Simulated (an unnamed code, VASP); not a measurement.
SnTe: VASP beside the unnamed code

File INCAR:

```
SYSTEM = SnTe
ALGO = Normal
EDIFF = 1E-6
EDIFFG = -0.005
ENCUT = 600
GGA = PS
IBRION = 2
ISIF = 3
ISMEAR = -1
LASPH = .True.
LCHARG = .False.
LREAL = .False.
LWAVE = .False.
NELM = 100
NSW = 60
PREC = Accurate
SIGMA = 0.08
```

KPOINTS

```
k-points
0
Gamma
  11 11 11
  0 0 0
```

POSCAR

```
SnTe
1.0
    0.0000000000      2.8916353749      2.8916353749
    2.8916353749      0.0000000000      2.8916353749
    2.8916353749      2.8916353749      0.0000000000
Sn Te
1 1
Direct
    0.0000000000      0.0000000000      0.0000000000
    0.5000000000      0.5000000000      0.5000000000
```

Input for the unnamed code:

```yaml
crystal:
  lattice:
    - [0.0, 2.8916353749, 2.8916353749]
    - [2.8916353749, 0.0, 2.8916353749]
    - [2.8916353749, 2.8916353749, 0.0]
  atoms:
    - { symbol: Sn, position: [0.0, 0.0, 0.0] }
    - { symbol: Te, position: [0.5, 0.5, 0.5] }
kpoints:
  mp_grid: { grid: [11, 11, 11] }
scf:
  occupations: { method: fermi_dirac, width: 0.08 }
hamiltonian:
  xc: pbesol
  pseudopotentials: { kind: paw }
output:
  forces: true
  stress: true
  write_density: true
  write_potential: true
  elf: true
  volumetric_format: npy
relax:
  f_tol: 0.005
  max_steps: 40
  cell: {}
```

Alike in both runs: task relaxation of cell and atoms; functional PBEsol; k mesh 11 × 11 × 11; occupations fermi-dirac, width 0.08 eV; no spin polarisation.

|  | VASP | unnamed code |
| --- | --- | --- |
| version | VASP 6.6.1 | unnamed code |
| potentials or method | VASP PAW PBE potentials, release 64 (Sn_d, Te) | PAW with the unnamed code's default frozen-core files, scalar-relativistic |
| plane-wave cutoff (eV) | 600 | 420 |
| valence electrons in the cell | 20 | 30 |

|  | VASP | unnamed code | unnamed code less VASP |
| --- | --- | --- | --- |
| relaxed volume (Å³/atom) | 31.09 | 31.06 | -0.035 |
| relaxed length of the cell vector where the two differ most in proportion (Å) | 4.447 | 4.445 | -0.0016 |

VASP's potentials were made for PBE, not for PBEsol. VASP's potentials hold 20 valence electrons a cell and the unnamed code's 30, so a difference there can come from the potentials and not from the codes.

Neither program's run includes spin-orbit coupling. Noted on VASP's run: the volume moved by over 15 %.

Cost of the runs:

- unnamed code: 13 s of wall time on 1 thread of an Intel Xeon Platinum 8488C (Sapphire Rapids), started by `dft run input.yaml --threads 1 --pin off --max-ram 2048MiB --backend cpu --events-out ev --progress --plain --runs-dir out`.

Each time is that of a single run on a host shared with other jobs, which can slow it. The unnamed code's time covers its whole relaxation, of 6 steps. The unnamed code was a development build. These times show the scale of the cost.
